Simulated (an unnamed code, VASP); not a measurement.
## Al2RuCN2: VASP beside the unnamed code

```
Al Ru C N
1.0
     2.80270    0.00000    0.00000
     0.00000    2.80270    0.00000
     0.00000    0.00000    8.98049
Al Ru C N
2 1 1 2
Direct
  0.50000 0.00000 0.61332
  0.00000 0.50000 0.38668
  0.50000 0.50000 0.00000
  0.00000 0.00000 0.00000
  0.50000 0.00000 0.38094
  0.00000 0.50000 0.61906
```

Change from the starting cell: species swapped into the Zr2SiTe2As type (P-4m2, No. 115).

Alike in both runs: functional PBE; k mesh 14 × 14 × 4; occupations gaussian, width 0.1 eV; no spin polarisation.

The unnamed code relaxed the structure, and its values are those at the end. VASP's run is a single point on that final structure, the one shown.

```csv
,VASP,unnamed code
version,VASP 6.6.1,unnamed code
potentials or method,"VASP PAW PBE potentials, release 64 (Al, Ru_pv, C, N)","scalar-relativistic, plane waves, PAW"
plane-wave cutoff (eV),520,420
valence electrons in the cell,34,36
```

|  | VASP | unnamed code | unnamed code less VASP |
| --- | --- | --- | --- |
| gap on the k mesh at the Fermi level (eV) | none | none | - |
| pressure (GPa) | -0.1 | 0.0 | +0.12 |

A gap of «none» marks a metal or a gap that the smearing closes. The functional is the same, so the differences come from potentials, cutoffs and numerics. VASP's potentials hold 34 valence electrons a cell and the unnamed code's 36, so a difference there can come from the potentials and not from the codes.

Cost of the runs:

- unnamed code: 247 s of wall time on 1 thread of an Intel Xeon at 2.5 GHz (Skylake/Cascade Lake), started by `dft run input.yaml --threads 1 --pin off --max-ram 2560MiB --backend cpu --events-out ev --progress --plain --runs-dir out`.

Each time is that of a single run on a shared host, so it is rough. The unnamed code's time covers its whole relaxation, of 7 steps. The unnamed code was a development build. These times show the scale of the cost.
